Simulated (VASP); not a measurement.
Set up this calculation in VASP 6.6.1, as the native input.

```
Task                   : relaxation of cell and atoms
Functional             : PBE
Potentials or basis    : VASP PAW PBE potentials, release 64 (Al, Au)
Cutoff                 : 600 eV
k mesh                 : 12 × 12 × 16
Occupations            : gaussian, width 0.1 eV
Spin                   : no spin polarisation
Dipole correction      : no
Further INCAR settings : ALGO = Fast; EDIFF = 1e-06; IBRION = 2; EDIFFG = -0.01; NSW = 100; ISIF = 3
```

The structure of Al2Au lies in POSCAR:

```
Al2Au
1.0
    4.6088306889      0.0000000000      0.0000000000
   -2.3044153445      3.9913644584      0.0000000000
    0.0000000000      0.0000000000      2.9293315084
Al Au
2 1
Direct
    0.3333333333      0.6666666667      0.5000000000
    0.6666666667      0.3333333333      0.5000000000
    0.0000000000      0.0000000000      0.0000000000
```

The input as run:

INCAR

```
ALGO     = Fast           # electronic algorithm
EDIFF    = 1E-6           # SCF threshold, eV
EDIFFG   = -0.01          # ionic threshold
ENCUT    = 600            # plane-wave cutoff, eV
GGA      = PE             # functional
IBRION   = 2              # ionic algorithm
ISIF     = 3              # what is computed and relaxed
ISMEAR   = 0              # smearing method
LASPH    = True           # aspherical terms in the spheres
LCHARG   = False          # write CHGCAR
LREAL    = False          # projectors in reciprocal space
LWAVE    = False          # write WAVECAR
NELM     = 60             # most SCF steps
NSW      = 100            # ionic steps
PREC     = Accurate       # precision mode
SIGMA    = 0.1            # smearing width, eV
```

KPOINTS

```
k-points
0
Gamma
  12 12 16
```

Potentials or basis: VASP PAW PBE potentials, release 64 (Al, Au).

The run is started by

```sh
$ cat potpaw_PBE.64/Al/POTCAR potpaw_PBE.64/Au/POTCAR > POTCAR
$ mpirun -np 1 vasp_std > vasp.out
```

Results of the run:

- Relaxed volume: 17.96 Å³/atom
- Relaxed cell: a = 4.688 Å, b = 4.688 Å, c = 2.831 Å, α = 90.00°, β = 90.00°, γ = 120.00°
- Space group after relaxing (to 0.1 Å): P6/mmm (No. 191)
- Energy gained by relaxing: 6.6 meV/atom
- Ionic steps: 7
- Pressure after relaxing: 0.0 GPa
- Band gap on the k mesh: zero (an odd number of electrons rules out a gap without spin polarisation)

Caveat: spin-orbit coupling is left out, which moves the levels of the heavy elements.

Run time: 8.9 min on 1 thread of Intel(R) Xeon(R) 6975P-C (Granite Rapids), with other jobs on the host, peak memory 0.31 GiB.
